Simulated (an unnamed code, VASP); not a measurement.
# TaN in VASP and in the unnamed code

File POSCAR:

```
TaN
1.0
    0.0000000000      2.3506220380      2.3506220380
    2.3506220380      0.0000000000      2.3506220380
    2.3506220380      2.3506220380      0.0000000000
Ta N
1 1
Direct
    0.0000000000      0.0000000000      0.0000000000
    0.2500000000      0.2500000000      0.2500000000
```

File INCAR.step1:

```
PREC = Accurate
ENCUT = 770
ISMEAR = 0
SIGMA = 0.05
LREAL = False
LASPH = True
NELM = 200
ISPIN = 2
MAGMOM = 0.05 0
LMAXMIX = 4
NBANDS = 20
GGA = PE
ALGO = Normal
EDIFF = 1E-5
LWAVE = True
LCHARG = False
GGA_COMPAT = False
```

Contents of INCAR.step2:

```
PREC = Accurate
ENCUT = 770
EDIFF = 1E-6
ISMEAR = 0
SIGMA = 0.05
LREAL = False
LASPH = True
NELM = 200
ALGO = Normal
ISIF = 2
LWAVE = False
LCHARG = True
ISPIN = 2
MAGMOM = 0.05 0
LORBIT = 11
LMAXMIX = 4
METAGGA = R2SCAN
LMIXTAU = True
LELF = True
LVHAR = True
NBANDS = 20
ISTART = 1
GGA_COMPAT = False
```

File KPOINTS:

```
regular mesh
0
Gamma
  12 12 12
```

Input for the unnamed code:

```yaml
crystal:
  lattice:
    - [0.0, 2.350622038, 2.350622038]
    - [2.350622038, 0.0, 2.350622038]
    - [2.350622038, 2.350622038, 0.0]
  atoms:
    - { symbol: Ta, position: [0.0, 0.0, 0.0], spin: 0.05 }
    - { symbol: "N", position: [0.25, 0.25, 0.25] }
basis:
  ecutwfc: 500
  ecutrho_ratio: 4
kpoints:
  mp_grid: { grid: [12, 12, 12] }
hamiltonian:
  xc: r2scan
scf:
  occupations: { method: gaussian, width: 0.05 }
output:
  forces: true
  stress: true
  eigenvalues: true
  populations: true
magnetization:
  spin_polarized: true
```

Alike in both runs: task single point; functional r2SCAN; k mesh 12 × 12 × 12; occupations gaussian, width 0.05 eV; collinear spin.

```csv
,VASP,unnamed code
version,VASP 6.6.1,unnamed code
potentials or method,"VASP PAW PBE potentials, release 64 (Ta_sv_GW, N)","scalar-relativistic, plane waves, PAW"
plane-wave cutoff (eV),770,500
valence electrons in the cell,18,18
```

VASP gave:

* gap on the k mesh at the Fermi level (eV): none
* pressure (GPa): 5.8
* net moment per atom (μB): 0.00

Q: What did the unnamed code give for the same quantities?

A: gap on the k mesh at the Fermi level (eV): none; pressure (GPa): 5.6; net moment per atom (μB): 0.00.

VASP's potentials were made for PBE, not for r2SCAN. A gap of «none» marks a metal or a gap that the smearing closes. With one functional, cell and mesh, what is left measures potentials, basis and numerics. The unnamed code's warnings: seeded moment not kept, stability check not made.

Neither program's run includes spin-orbit coupling.

Cost of the runs:

- unnamed code: 9.1 s of wall time on 2 threads of an Arm Neoverse V2, started by `dft run input.yaml --threads 2 --pin off --max-ram 2662MiB --backend cpu --events-out ev --progress --plain --runs-dir out`.

Each time is that of a single run on a host shared with other jobs, which can slow it. A time includes anything else that the run computed. The unnamed code was a development build.
